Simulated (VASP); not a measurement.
# BP: single point with PBE

System: BP, a slab with vacuum.

```
CELL_PARAMETERS angstrom
3.40700 0.00000 0.00000
-1.70350 2.95055 0.00000
0.00000 0.00000 28.00000
ATOMIC_POSITIONS crystal
B 0.33333 0.66667 0.51786
P 0.66667 0.33333 0.48214
```

```
Program             : VASP 6.6.1
Task                : single point
Functional          : PBE
Potentials or basis : VASP PAW PBE potentials, release 64 (B, P)
Cutoff              : 420 eV
k mesh              : 12 × 12 × 1
Occupations         : gaussian, width 0.02 eV
Spin                : no spin polarisation
```

* Largest force: 5.061 eV/Å
* Band gap on the k mesh: zero (bands 4 and 5 overlap by 0.28 eV)

Forces in eV/Å, atoms in the order of the input:
```
B    0.000  0.000 -5.061
P    0.000  0.000  5.061
```

Levels at points of the mesh, in eV from the Fermi level:
| k point | band 2 | band 3 | band 4 | band 5 | band 6 | band 7 |
| --- | --- | --- | --- | --- | --- | --- |
| (0.00, 0.00, 0.00) | -4.46 | 0.20 | 0.20 | 0.76 | 3.97 | 4.28 |
| (0.50, 0.00, 0.00) | -6.59 | -2.01 | -1.58 | -0.04 | 3.12 | 4.85 |

Run time: 2 min on 1 thread of AMD EPYC (Zen 3), on a shared host, peak memory 0.3 GiB.
